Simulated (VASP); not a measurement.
CO2, 6 atoms in the cell. Symmetry: I-42d, No. 122, tetragonal system. The conventional cell has a = 3.949 Å, b = 3.949 Å, c = 6.028 Å, α = 90.00°, β = 90.00°, γ = 90.00°. O (site symmetry 2) has 2 C at 1.40 Å within 1.9 Å. C (site symmetry -4) has 4 O at 1.40 Å within 1.9 Å. 

| Quantity | Value |
| --- | --- |
| Program | VASP 6.6.1 |
| Task | single point |
| Functional | PBEsol |
| Potentials or basis | VASP PAW PBE potentials, release 64 (O_h, C_h) |
| Cutoff | 1340 eV |
| k mesh | 8 × 8 × 8 |
| Occupations | fermi-dirac, width 0.05 eV |
| Spin | no spin polarisation |
| Dipole correction | no |
| Further INCAR settings | ALGO = Normal; EDIFF = 1e-06; NBANDS = 25 |

Potentials or basis: VASP PAW PBE potentials, release 64 (O_h, C_h).

Launch:

```bash
$ cat potpaw_PBE.64/O_h/POTCAR potpaw_PBE.64/C_h/POTCAR > POTCAR
$ mpirun -np 1 vasp_std > vasp.out
```

Hardware: 1 thread of AMD EPYC 7R13 Processor (Zen 3), on a shared host.

Q: How long does it take, and how much memory?

A: Run time: 3.9 min on 1 thread of AMD EPYC 7R13 Processor (Zen 3), on a shared host, peak memory 0.43 GiB. Counts: scf iterations 13, k points 59.
